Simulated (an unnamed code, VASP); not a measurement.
## Au in VASP and in the unnamed code

```xyz
2
Lattice="2.8011 0.0000 0.0000 -1.4006 2.4259 0.0000 0.0000 0.0000 4.6856" Properties=species:S:1:pos:R:3 pbc="T T T"
Au    0.0000    1.6172    1.1714
Au    1.4006    0.8086    3.5142
```

Alike in both runs: task single point; functional LDA; k mesh 14 × 14 × 8; occupations fermi-dirac, width 0.1 eV; no spin polarisation.

|  | VASP | unnamed code |
| --- | --- | --- |
| version | VASP 6.6.1 | unnamed code |
| potentials or method | VASP PAW LDA potentials, release 64 (Au), cutoff 520 eV | plane waves (420 eV) with PAW, scalar-relativistic |
| valence electrons in the cell | 22 | 38 |

VASP gave:

| Item | Value |
| --- | --- |
| pressure (GPa) | 9.5 |
| traceless stress, the component that is largest in VASP (GPa) | -0.11 |

What did the unnamed code give for the same quantities?

Pressure (GPa): 8.9; traceless stress, the component that is largest in VASP (GPa): 0.01.

LDA's correlation is that of Perdew and Zunger in VASP and of Perdew and Wang (1992) in the unnamed code. VASP's potentials hold 22 valence electrons a cell and the unnamed code's 38, so a difference there can come from the potentials and not from the codes.

Spin-orbit coupling is off throughout.

Cost of the runs:

|  | VASP | unnamed code |
| --- | --- | --- |
| wall time | not given | 2.7 s |
| run on | 1 core | 2 threads |
| processor | Intel Xeon Platinum 8559C (Emerald Rapids) | Arm Neoverse V1 |
| launch command | `mpirun -np 1 vasp_std > vasp.out` | not recorded |

Each run was timed once on a shared host, so it is rough. A time includes anything else that the run computed. The unnamed code was a development build. These times show the scale of the cost.
